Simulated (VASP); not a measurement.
Wanted: the native input for a VASP 6.6.1 run.

```yaml
Task: relaxation of cell and atoms
Functional: PBEsol
Potentials_or_basis: VASP PAW PBE potentials, release 64 (Li_sv, W_sv)
Cutoff: 750 eV
k_mesh: 7 × 7 × 7
Occupations: fermi-dirac, width 0.05 eV
Spin: no spin polarisation
Dipole_correction: no
Further_INCAR_settings: ALGO = Normal; EDIFF = 1e-07; IBRION = 2; EDIFFG = -0.03; NSW = 80; ISIF = 3
```

The structure of LiW lies in POSCAR:

```
LiW
1.0
    3.3350000000      0.0000000000      0.0000000000
    0.0000000000      3.3350000000      0.0000000000
    0.0000000000      0.0000000000      3.3350000000
Li W
1 1
Direct
    0.0000000000      0.0000000000      0.0000000000
    0.5000000000      0.5000000000      0.5000000000
```

The input as run:

INCAR

```
SYSTEM = LiW
PREC = Accurate
ENCUT = 750
EDIFF = 1E-7
ISMEAR = -1
SIGMA = 0.05
LREAL = .False.
LASPH = .True.
NELM = 120
ALGO = Normal
ISIF = 3
LWAVE = .False.
LCHARG = .False.
GGA = PS
IBRION = 2
NSW = 80
EDIFFG = -0.03
GGA_COMPAT = .False.
NELMIN = 4
```

KPOINTS

```
Automatic mesh
0
Gamma
  7 7 7
  0 0 0
```

Potentials or basis: VASP PAW PBE potentials, release 64 (Li_sv, W_sv).

Run with:

```console
$ cat potpaw_PBE.64/Li_sv/POTCAR potpaw_PBE.64/W_sv/POTCAR > POTCAR
$ mpirun -np 1 vasp_std > vasp.out
```

It gave:

The relaxed volume is 12.82 Å³/atom and the relaxed cell is a = 2.948 Å, b = 2.948 Å, c = 2.948 Å, α = 90.00°, β = 90.00°, γ = 90.00°. The space group after relaxing (to 0.1 Å) is Pm-3m (No. 221) and the energy gained by relaxing is 601.8 meV/atom. The ionic steps are 3 and the pressure after relaxing is 0.1 GPa. The band gap on the k mesh is zero (an odd number of electrons rules out a gap without spin polarisation).

Caveat: the volume moved by over 15 % at a fixed basis, so the end points are rough; the PAW data sets were made with another functional, which shifts forces and pressure a little; spin-orbit coupling is left out, which moves the levels of the heavy elements.

It took 31 s on 1 thread of Intel(R) Xeon(R) Processor (Emerald Rapids), on a shared host, peak memory 0.19 GiB.
